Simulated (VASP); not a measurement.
A run of VASP 6.6.1:

INCAR

```
PREC = Accurate
ENCUT = 520
EDIFF = 1E-6
ISMEAR = -1
SIGMA = 0.05
LREAL = False
LASPH = True
NELM = 150
ALGO = Normal
ISIF = 2
LWAVE = False
LCHARG = False
ISPIN = 2
MAGMOM = 0.6 1 1 1
LORBIT = 11
LMAXMIX = 4
GGA = PS
NBANDS = 32
```

Contents of KPOINTS:

```
Automatic mesh
0
Gamma
  12 12 4
```

Contents of POSCAR:

```
CuNi3
1.0
    1.3952120000     -1.9871540000      0.0000000000
    1.3952120000      1.9871540000      0.0000000000
    0.0000000000      0.0000000000      7.9348860000
Cu Ni
1 3
Direct
   -0.0076750000     -0.0026480000      0.0008800000
    0.5092990000      0.5218610000      0.2518520000
    0.0291570000      0.0105270000      0.4938950000
    0.4825950000      0.5016740000      0.7446630000
```

Potentials or basis: VASP PAW PBE potentials, release 64 (Cu, Ni).

The run is started by

```console
$ cat potpaw_PBE.64/Cu/POTCAR potpaw_PBE.64/Ni/POTCAR > POTCAR
$ mpirun -np 1 vasp_std > vasp.out
```

Hardware: 1 thread of Oxide Virtual Turin-like Processor, on a shared host.

How long does it take, and how much memory?

Run time: 14 min on 1 thread of Oxide Virtual Turin-like Processor, on a shared host, peak memory 0.6 GiB. Counts: scf iterations 18, k points 292.
